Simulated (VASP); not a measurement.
Wanted: the native input for a VASP 6.6.1 run.

| Quantity | Value |
| --- | --- |
| Task | single point |
| Functional | PBE |
| Potentials or basis | VASP PAW PBE potentials, release 64 (Ru_pv) |
| Cutoff | 520 eV |
| k mesh | 13 × 13 × 13 |
| Occupations | fermi-dirac, width 0.08 eV |
| Spin | no spin polarisation |
| Dipole correction | no |
| Further INCAR settings | ALGO = Normal; EDIFF = 1e-06; NBANDS = 13 |

The structure of Ru lies in POSCAR:

```
Ru
1.0
    2.5323016338      0.0000000000      0.0000000000
    0.0000000000      2.5323016338      0.0000000000
    0.0000000000      0.0000000000      2.5323016338
Ru
1
Direct
    0.0000000000      0.0000000000      0.0000000000
```

This cell differs from its parent crystal: volume scaled by 1.025.

The input as run:

INCAR

```
  ALGO = Normal
  EDIFF = 1E-6
  ENCUT = 520
  GGA = PE
  ISIF = 2
  ISMEAR = -1
  LASPH = True
  LCHARG = False
  LREAL = False
  LWAVE = False
  NBANDS = 13
  NELM = 80
  PREC = Accurate
  SIGMA = 0.08
```

KPOINTS

```
k-points
0
Gamma
  13 13 13
```

Potentials or basis: VASP PAW PBE potentials, release 64 (Ru_pv).

Launch:

```sh
$ cat potpaw_PBE.64/Ru_pv/POTCAR > POTCAR
$ mpirun -np 1 vasp_std > vasp.out
```

It gave:

The pressure is -5.1 GPa. The band gap on the k mesh is zero (band 7 reaches 13.37 eV, above the bottom of band 8 at 9.20 eV).

It took 5.5 s on 1 thread of Intel(R) Xeon(R) 6975P-C (Granite Rapids) (shared host), peak memory 0.13 GiB.
